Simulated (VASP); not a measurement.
Write the native input for VASP 6.6.1 that does the following.

- Task: single point
- Functional: PBEsol
- Potentials or basis: VASP PAW PBE potentials, release 64 (Ga_d, As)
- Cutoff: 520 eV
- k mesh: 10 × 10 × 10
- Occupations: gaussian, width 0.05 eV
- Spin: no spin polarisation
- Dipole correction: no
- Further INCAR settings: ALGO = Normal; EDIFF = 1e-06; NBANDS = 16

The structure of GaAs lies in POSCAR:

```
GaAs
1.0
    0.0282952819      2.8295281948      2.8295281948
    2.8578234767      0.0000000000      2.8578234767
    2.8295281948      2.8295281948      0.0282952819
Ga As
1 1
Direct
    0.0000000000      0.0000000000      0.0000000000
    0.7500000000      0.7500000000      0.7500000000
```

The input as run:

INCAR

```
SYSTEM = GaAs
  PREC = Accurate
  ENCUT = 520
  EDIFF = 1E-6
  ISMEAR = 0
  SIGMA = 0.05
  LREAL = .False.
  LASPH = .True.
  NELM = 100
  ALGO = Normal
  ISIF = 2
  LWAVE = .False.
  LCHARG = .False.
  GGA = PS
  NBANDS = 16
```

KPOINTS

```
Automatic mesh
0
Gamma
  10 10 10
  0 0 0
```

Potentials or basis: VASP PAW PBE potentials, release 64 (Ga_d, As).

Command:

```bash
$ cat potpaw_PBE.64/Ga_d/POTCAR potpaw_PBE.64/As/POTCAR > POTCAR
$ mpirun -np 1 vasp_std > vasp.out
```

It gave:

| Property | Result |
| --- | --- |
| Pressure | 0.2 GPa |
| Largest force | 0.145 eV/Å |
| Band gap on the k mesh | 0.40 eV, direct |

Caveat: the PAW data sets were made with another functional, which shifts forces and pressure a little.

It took 57 s on 1 thread of Intel(R) Xeon(R) 6975P-C (Granite Rapids), with other jobs on the host, peak memory 0.26 GiB.
